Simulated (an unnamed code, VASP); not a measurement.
**One calculation of AgCl, two programs**

```xyz
2
Lattice="0.0000 2.8286 2.7731 2.7731 0.0000 2.7731 2.7731 2.8286 0.0000" Properties=species:S:1:pos:R:3 pbc="T T T"
Ag    2.7731    2.8286    2.7731
Cl    0.0000    0.0000    0.0000
```

Change from the starting cell: strain +0.0200 x Voigt [0, 1, 0, 0, 0, 0], atoms carried along.

Alike in both runs: task single point; functional r2SCAN; k mesh 8 × 8 × 8; occupations gaussian, width 0.05 eV; no spin polarisation.

|  | VASP | unnamed code |
| --- | --- | --- |
| version | VASP 6.6.1 | unnamed code |
| potentials or method | VASP PAW PBE potentials, release 64 (Ag, Cl) | scalar-relativistic, plane waves, PAW |
| plane-wave cutoff (eV) | 520 | 500 |
| valence electrons in the cell | 18 | 26 |

```csv
,VASP,unnamed code,unnamed code less VASP
gap on the k mesh at the Fermi level (eV),1.36,1.41,+0.052
least direct gap on the mesh (eV),3.63,3.67,+0.045
pressure (GPa),-1.0,-0.9,+0.08
"traceless stress, the component that is largest in VASP (GPa)",-0.30,-0.31,-0.009
```

VASP's potentials were made for PBE, not for r2SCAN. The functional is the same, so the differences come from potentials, cutoffs and numerics. VASP's potentials hold 18 valence electrons a cell and the unnamed code's 26, so a difference there can come from the potentials and not from the codes.

Cost of the runs:

- unnamed code: 5.5 s of wall time on 1 thread of a virtual AMD Turin (Zen 5), started by `dft run input.yaml --threads 1 --pin off --max-ram 2560MiB --backend cpu --events-out ev --progress --plain --runs-dir out`.

Each time is that of a single run on a shared host, so it is rough. A time includes anything else that the run computed. The unnamed code was a development build.
